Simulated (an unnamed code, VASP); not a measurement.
# Two plane-wave programs on ScF

INCAR

```
PREC = Accurate ; ENCUT = 600
EDIFF = 1E-7 ; ISMEAR = 0
SIGMA = 0.2 ; LREAL = False
LASPH = True ; NELM = 120
ALGO = Normal ; ISIF = 3
LWAVE = False ; LCHARG = False
GGA = PE ; IBRION = 2
NSW = 36 ; EDIFFG = -0.08
GGA_COMPAT = False ; NELMIN = 4
```

KPOINTS

```
regular mesh
0
Gamma
  7 7 7
```

Contents of POSCAR:

```
ScF
1.0
    0.0000000000      2.2994121900      2.2994121900
    2.2994121900      0.0000000000      2.2994121900
    2.2994121900      2.2994121900      0.0000000000
Sc F
1 1
Direct
    0.0000000000      0.0000000000      0.0000000000
    0.5000000000      0.5000000000      0.5000000000
```

Input for the unnamed code:

```yaml
crystal:
  lattice:
    - [0.0, 2.29941219, 2.29941219]
    - [2.29941219, 0.0, 2.29941219]
    - [2.29941219, 2.29941219, 0.0]
  atoms:
    - { symbol: Sc, position: [0.0, 0.0, 0.0] }
    - { symbol: F, position: [0.5, 0.5, 0.5] }
basis:
  ecutwfc: 420
kpoints:
  mp_grid: { grid: [7, 7, 7] }
hamiltonian:
  xc: pbe
scf:
  occupations: { method: gaussian, width: 0.2 }
  lower_state_search: "off"
output:
  forces: true
  stress: true
  eigenvalues: true
relax:
  adjacent_minimum: "off"
  f_tol: 0.08
  max_steps: 16
  cell: { stress_tol: 0.8 }
```

Change from the starting cell: species swapped into the LiF type (Fm-3m, No. 225).

Alike in both runs: task relaxation of cell and atoms; functional PBE; k mesh 7 × 7 × 7; occupations gaussian, width 0.2 eV; no spin polarisation.

|  | VASP | unnamed code |
| --- | --- | --- |
| version | VASP 6.6.1 | unnamed code |
| potentials or method | VASP PAW PBE potentials, release 64 (Sc_sv, F), cutoff 600 eV | scalar-relativistic, plane waves, PAW |
| valence electrons in the cell | 18 | 18 |

|  | VASP | unnamed code | unnamed code less VASP |
| --- | --- | --- | --- |
| gap on the k mesh at the Fermi level, each at its own relaxed structure (eV) | none | none | - |
| relaxed volume (Å³/atom) | 14.20 | 14.08 | -0.121 |
| relaxed cell length with the largest relative difference (Å) | 3.425 | 3.415 | -0.0098 |

A gap of «none» marks a metal or a gap that the smearing closes.

Noted on VASP's run: the volume moved by over 15 %.

Run times:

|  | unnamed code | VASP |
| --- | --- | --- |
| wall time | 5.7 s | not given |
| run on | 1 thread | 1 core |
| processor | Intel Xeon Platinum 8375C (Ice Lake) | Intel Xeon Platinum 8488C (Sapphire Rapids) |
| launch command | `dft run input.yaml --threads 1 --pin off --max-ram 2560MiB --backend cpu --events-out ev --progress --plain --runs-dir out` | `mpirun -np 1 vasp_std > vasp.out` |

Each run was timed once on a shared host, so it is rough. The unnamed code's time covers its whole relaxation, of 6 steps. The unnamed code was a development build. These times show the scale of the cost.
